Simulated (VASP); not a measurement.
Here is a VASP 6.6.1 calculation.

The input INCAR:

```
SYSTEM = Mg2SO
ALGO = Normal
EDIFF = 1E-6
ENCUT = 600
GGA = PE
GGA_COMPAT = .FALSE.
ISIF = 2
ISMEAR = 0
ISPIN = 2
LASPH = .TRUE.
LCHARG = .TRUE.
LELF = .TRUE.
LORBIT = 11
LREAL = .FALSE.
LVHAR = .TRUE.
LWAVE = .FALSE.
MAGMOM = 0 0 0 1
NBANDS = 20
NELM = 200
PREC = Accurate
SIGMA = 0.1
```

The input KPOINTS:

```
k-points
0
G
  6 6 4
  0 0 0
```

Contents of POSCAR:

```
Mg2SO
1.0
    4.4893335565      0.0000000000      0.0000000000
   -2.2446667782      3.8878769060      0.0000000000
    0.0000000000      0.0000000000      4.3365082785
Mg S O
2 1 1
Direct
    0.3333333333      0.6666666667      0.0000000000
    0.6666666667      0.3333333333      0.0000000000
    0.0000000000      0.0000000000      0.5000000000
    0.0000000000      0.0000000000      0.0000000000
```

Potentials or basis: VASP PAW PBE potentials, release 64 (Mg, S, O).

Run with:

```bash
$ cat potpaw_PBE.64/Mg/POTCAR potpaw_PBE.64/S/POTCAR potpaw_PBE.64/O/POTCAR > POTCAR
$ mpirun -np 1 vasp_std > vasp.out
```

(1) Predict the net moment.

(2) Estimate the band gap on the k mesh.

Results:

(1) 0.00 μB per cell.

(2) zero (filled and empty bands overlap).

Caveat: semilocal functionals underestimate gaps, and a narrow one can read as zero.

Timing: the PBE single point behind this (4 atoms in its input) needed 2.1 min (wall time) on one MPI rank of Intel Xeon 8259CL. The host was shared, so the time is rough.
